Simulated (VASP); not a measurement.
# Be: electric field gradients with PBEsol

The system is Be.

```
CELL_PARAMETERS angstrom
3.74681 0.00000 0.00000
0.00000 3.74681 0.00000
0.00000 0.00000 2.34972
ATOMIC_POSITIONS crystal
Be 0.29741 0.29741 0.00000
Be 0.70259 0.70259 0.00000
Be 0.20259 0.79741 0.50000
Be 0.79741 0.20259 0.50000
```

This cell differs from its parent crystal: zz strain of +3 %.

```json
{
 "Program": "VASP 6.6.1",
 "Task": "electric field gradients",
 "Functional": "PBEsol",
 "Potentials or basis": "VASP PAW PBE potentials, release 64 (Be)",
 "Cutoff": "520 eV",
 "k mesh": "9 × 9 × 14",
 "Occupations": "fermi-dirac, width 0.05 eV",
 "Spin": "no spin polarisation",
 "Dipole correction": "no",
 "Further INCAR settings": "ALGO = Normal; EDIFF = 1e-08; NBANDS = 12"
}
```

```
Pressure                                : -4.2 GPa
Largest force                           : 0.101 eV/Å
Band gap on the k mesh                  : zero (bands 4 and 5 overlap by 1.92 eV)
Largest electric field gradient by atom : Be +1.5 V/Å²
```

Forces on the atoms (eV/Å):
```
Be  -0.072 -0.072  0.000
Be   0.072  0.072  0.000
Be   0.072 -0.072  0.000
Be  -0.072  0.072  0.000
```

Stress tensor (GPa, compression positive):
```
-2.14  0.00  0.00
 0.00 -2.14  0.00
 0.00  0.00 -8.29
```

Levels at points of the mesh, in eV from the Fermi level:
| k point | band 1 | band 2 | band 3 | band 4 | band 5 | band 6 | band 7 | band 8 | band 9 |
| --- | --- | --- | --- | --- | --- | --- | --- | --- | --- |
| (0.00, 0.00, 0.00) | -10.97 | -4.72 | -4.16 | -0.80 | -0.80 | 5.07 | 5.07 | 7.55 | 8.13 |
| (0.00, 0.00, 0.50) | -5.88 | -5.88 | 1.12 | 1.12 | 1.66 | 1.66 | 2.44 | 2.44 | 7.25 |

Electric field gradients, principal values (V/Å²):
```csv
atom,least,middle,greatest (by size)
1 Be,-0.109,-1.407,1.516
2 Be,-0.109,-1.407,1.516
3 Be,-0.109,-1.407,1.516
4 Be,-0.109,-1.407,1.516
```

Wall time 24 s on 1 thread of Intel Xeon 8481C, on a shared host, peak memory 0.16 GiB.

Caveat: the cell differs from its parent crystal (zz strain of +3 %); the stress differs along the axes, from -8 to -2 GPa; without QUAD_EFG the Cq values of the log hold for a quadrupole moment of 1 mb, not for the nuclei; the PAW data sets were made with another functional, which shifts forces and pressure a little.
